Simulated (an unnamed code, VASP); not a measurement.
**Two plane-wave programs on Cd3HgS4**

```
CELL_PARAMETERS angstrom
-2.97100 2.97100 5.94265
2.97100 -2.97100 5.94265
2.97100 2.97100 -5.94265
ATOMIC_POSITIONS crystal
Cd 0.00000 0.00000 0.00000
Cd 0.25000 0.75000 0.50000
Cd 0.75000 0.25000 0.50000
Hg 0.50000 0.50000 0.00000
S 0.87800 0.87800 0.50411
S 0.37389 0.37389 0.49589
S 0.12200 0.62611 0.00000
S 0.62611 0.12200 0.00000
```

Alike in both runs: functional PBE; k mesh 6 × 6 × 6; occupations gaussian, width 0.02 eV; no spin polarisation.

The unnamed code relaxed the structure, and its values are those at the end. VASP's run is a single point on that final structure, the one shown.

```csv
,VASP,unnamed code
version,VASP 6.6.1,unnamed code
potentials or method,"VASP PAW PBE potentials, release 64 (Cd, Hg, S)","scalar-relativistic, plane waves, PAW"
plane-wave cutoff (eV),520,420
valence electrons in the cell,72,104
```

The unnamed code gave:

| Quantity | Value |
| --- | --- |
| gap on the k mesh at the Fermi level (eV) | 0.63 |
| least direct gap on the mesh (eV) | 0.63 |
| pressure (GPa) | 0.0 |

Problem. What did VASP give for the same quantities?

Solution. gap on the k mesh at the Fermi level (eV): 0.63; least direct gap on the mesh (eV): 0.63; pressure (GPa): 0.3.

The functional is the same, so the differences come from potentials, cutoffs and numerics. VASP's potentials hold 72 valence electrons a cell and the unnamed code's 104, so a difference there can come from the potentials and not from the codes.

Spin-orbit coupling is off throughout.

How long it took:

|  | unnamed code | VASP |
| --- | --- | --- |
| wall time | 104 s | not given |
| run on | 1 thread | 1 core |
| processor | Arm Neoverse V2 | AMD EPYC 9R45 (Zen 5) |
| launch command | `dft run input.yaml --threads 1 --pin off --max-ram 2560MiB --backend cpu --events-out ev --progress --plain --runs-dir out` | `mpirun -np 1 vasp_std > vasp.out` |

Each run was timed once on a host shared with other jobs, which can slow it. The unnamed code's time covers its whole relaxation, of 3 steps. The unnamed code was a development build. These times show the scale of the cost.
